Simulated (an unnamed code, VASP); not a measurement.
## One calculation of Hg2WCl6, two programs

```
W Hg Cl
1.0
     0.00000    4.88424    4.88424
     4.88424    0.00000    4.88424
     4.88424    4.88424    0.00000
W Hg Cl
1 2 6
Direct
  0.00000 0.00000 0.00000
  0.25000 0.25000 0.25000
  0.75000 0.75000 0.75000
  0.23549 0.76451 0.76451
  0.76451 0.23549 0.76451
  0.76451 0.23549 0.23549
  0.23549 0.76451 0.23549
  0.76451 0.76451 0.23549
  0.23549 0.23549 0.76451
```

Alike in both runs: functional r2SCAN; k mesh 5 × 5 × 5; no spin polarisation.

The unnamed code relaxed the structure, and its values are those at the end. VASP's run is a single point on that final structure, the one shown.

|  | VASP | unnamed code |
| --- | --- | --- |
| version | VASP 6.6.1 | unnamed code |
| potentials or method | VASP PAW PBE potentials, release 64 (W_sv, Hg, Cl) | PAW plane waves |
| plane-wave cutoff (eV) | 520 | 500 |
| occupations | methfessel-paxton of order 1, width 0.1091 eV | cold, width 0.1091 eV |
| valence electrons in the cell | 80 | 96 |

|  | VASP | unnamed code | unnamed code less VASP |
| --- | --- | --- | --- |
| pressure (GPa) | 1.3 | 1.3 | +0.03 |

VASP's potentials were made for PBE, not for r2SCAN. VASP's potentials hold 80 valence electrons a cell and the unnamed code's 96, so a difference there can come from the potentials and not from the codes. The unnamed code's warnings: stress scf threshold loose.

Neither program's run includes spin-orbit coupling.

Cost of the runs:

|  | unnamed code | VASP |
| --- | --- | --- |
| wall time | 96 s | not given |
| run on | 2 threads | 1 core |
| processor | Arm Neoverse V1 | Intel Xeon 8481C |
| launch command | `dft run input.yaml --threads 2 --pin off --max-ram 3584MiB --backend cpu --events-out ev --progress --plain --runs-dir out` | `mpirun -np 1 vasp_std > vasp.out` |

Each time is that of a single run on a shared host, so it is rough. The unnamed code's time covers its whole relaxation, of 4 steps. The unnamed code was a development build. These times show the scale of the cost.
